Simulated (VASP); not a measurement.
## NbC2: single point with PBE

The system is NbC2.

```xyz
3
Lattice="3.1880 0.0000 0.0000 0.0000 3.1880 0.0000 0.0000 0.0000 3.1407" Properties=species:S:1:pos:R:3 pbc="T T T"
Nb    1.5940    1.5940    1.6810
C     1.5940    0.0000    0.1107
C     0.0000    1.5940    0.1107
```

The cell was generated, and may not be a known phase.

| Item | Value |
| --- | --- |
| Program | VASP 6.6.1 |
| Task | single point |
| Functional | PBE |
| Potentials or basis | VASP PAW PBE potentials, release 64 (Nb_sv, C) |
| Cutoff | 600 eV |
| k mesh | 5 × 5 × 5 |
| Occupations | gaussian, width 0.2 eV |
| Spin | no spin polarisation |

The pressure is -0.7 GPa. The band gap on the k mesh is zero (an odd number of electrons rules out a gap without spin polarisation).

Stress tensor (GPa, compression positive):
```
-0.80  0.00  0.00
 0.00 -0.80  0.00
 0.00  0.00 -0.58
```

Levels at points of the mesh, in eV from the Fermi level:
```csv
k point,band 7,band 8,band 9,band 10,band 11,band 12,band 13,band 14
"(0.00, 0.00, 0.00)",-3.35,-3.33,-3.33,-1.77,1.08,1.08,1.15,1.79
```

Wall time 10 s on 1 thread of Intel(R) Xeon(R) Processor (Emerald Rapids), on a shared host, peak memory 0.16 GiB.

Caveat: the k points lie up to 0.40 Å⁻¹ apart, too coarse for converged energies and pressures of a metal; an odd number of electrons without spin polarisation forces a metal; a magnetic or distorted state may lie lower.
